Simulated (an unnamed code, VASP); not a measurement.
## SnO: VASP beside the unnamed code

The input INCAR:

```
ALGO = Normal
EDIFF = 1E-6
ENCUT = 1340
GGA_COMPAT = F
ISIF = 2
ISMEAR = 0
LASPH = T
LCHARG = T
LELF = T
LREAL = F
LVHAR = T
LWAVE = F
NBANDS = 28
NELM = 120
PREC = Accurate
SIGMA = 0.01
```

KPOINTS

```
k-points
0
Gamma
  4 3 3
```

Contents of POSCAR:

```
SnO
1.0
    3.3550050000      0.0000000000      0.0000000000
    0.0000000000      5.6741040000      0.0000000000
    0.0000000000      0.0000000000      4.2219700000
Sn O
2 2
Direct
    0.0032965171      0.1994062404      0.5042323197
    0.4937398591      0.7566943076      0.0095203154
   -0.0119412158      0.8626964770      0.7301637381
    0.5009025296      0.0910667008      0.2092151007
```

Input for the unnamed code:

```yaml
crystal:
  lattice:
    - [3.355005, 0.0, 0.0]
    - [0.0, 5.674104, 0.0]
    - [0.0, 0.0, 4.22197]
  atoms:
    - { symbol: Sn, position: [0.0032965171224334905, 0.19940624040084043, 0.5042323197355232] }
    - { symbol: Sn, position: [0.49373985907240114, 0.7566943076329856, 0.00952031538516795] }
    - { symbol: O, position: [-0.011941215754178228, 0.8626964770408613, 0.7301637381055036] }
    - { symbol: O, position: [0.5009025295799167, 0.0910667007904644, 0.20921510072085323] }
kpoints:
  mp_grid:
    grid: [4, 3, 3]
hamiltonian:
  xc: lda
scf:
  occupations:
    method: fixed
output:
  forces: true
```

Alike in both runs: task single point; functional LDA; k mesh 4 × 3 × 3; no spin polarisation.

|  | VASP | unnamed code |
| --- | --- | --- |
| version | VASP 6.6.1 | unnamed code |
| potentials or method | VASP PAW LDA potentials, release 64 (Sn_d, O_h), cutoff 1340 eV | plane waves, PAW |
| occupations | gaussian, width 0.01 eV | fixed |
| valence electrons in the cell | 40 | 40 |

```csv
,VASP,unnamed code,unnamed code less VASP
rms of the force components (eV/Å),0.263,0.259,-0.0041
```

LDA's correlation is that of Perdew and Zunger in VASP and of Perdew and Wang (1992) in the unnamed code. Atom by atom the forces differ by 0.040 eV/Å (rms over components).

The k mesh is coarse, so the values compare programs but aren't converged.
